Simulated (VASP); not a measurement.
The system is Sn.

```
Sn
1.0
    -1.72654    1.77555    2.33834
     1.72654   -1.77555    2.33834
     1.72654    1.77555   -2.33834
Sn
1
Direct
  0.00000 0.00000 0.00000
```

- Program: VASP 6.6.1
- Task: relaxation of cell and atoms
- Functional: PBEsol
- Dispersion: D3(BJ)
- Potentials or basis: VASP PAW PBE potentials, release 64 (Sn_d)
- Cutoff: 600 eV
- k mesh: 11 × 11 × 11
- Occupations: fermi-dirac, width 0.05 eV
- Spin: no spin polarisation

At the start: pressure -5.8 GPa; volume 28.67 Å³/atom.

Question: How do energy, volume and symmetry change on relaxing?

Answer: Over 15 steps the energy falls by 68.5 meV/atom and the volume is 25.40 Å³/atom (-11.4 %); space group Immm (No. 71, to 0.1 Å) before, I4/mmm (No. 139, to 0.1 Å).

Step by step:
```
step  energy change (eV)  largest force (eV/Å)  pressure (GPa)  volume (Å³)
   1              0.0000                0.0000           -5.78        28.67
   2             -0.0626                0.0000            2.08        24.59
   3             -0.0673                0.0000            0.11        25.35
   4             -0.0673                0.0000           -0.03        25.42
   5             -0.0682                0.0000           -0.06        25.42
   6             -0.0683                0.0000           -0.08        25.43
   7             -0.0683                0.0000           -0.10        25.43
   8             -0.0684                0.0000            0.00        25.37
   9             -0.0684                0.0000            0.13        25.32
  10             -0.0684                0.0000            0.16        25.34
  11             -0.0684                0.0000            0.10        25.36
  12             -0.0684                0.0000            0.08        25.36
  13             -0.0685                0.0000            0.05        25.37
  14             -0.0685                0.0000            0.04        25.37
  15             -0.0685                0.0000            0.02        25.40
```

Final structure:
```
Sn
1.0
    -1.67127    1.67140    2.27350
     1.67127   -1.67140    2.27350
     1.67127    1.67140   -2.27350
Sn
1
Direct
  0.00000 0.00000 0.00000
```

Caveat: the PAW data sets were made with another functional, which shifts forces and pressure a little.

Cost: the PBEsol+D3(BJ) cell relaxation behind this needed 9.6 min on one MPI rank of Intel Xeon Platinum 8259CL (Skylake/Cascade Lake). Launch command: `mpirun -np 1 vasp_std > vasp.out`. The host was shared, so the time is rough.
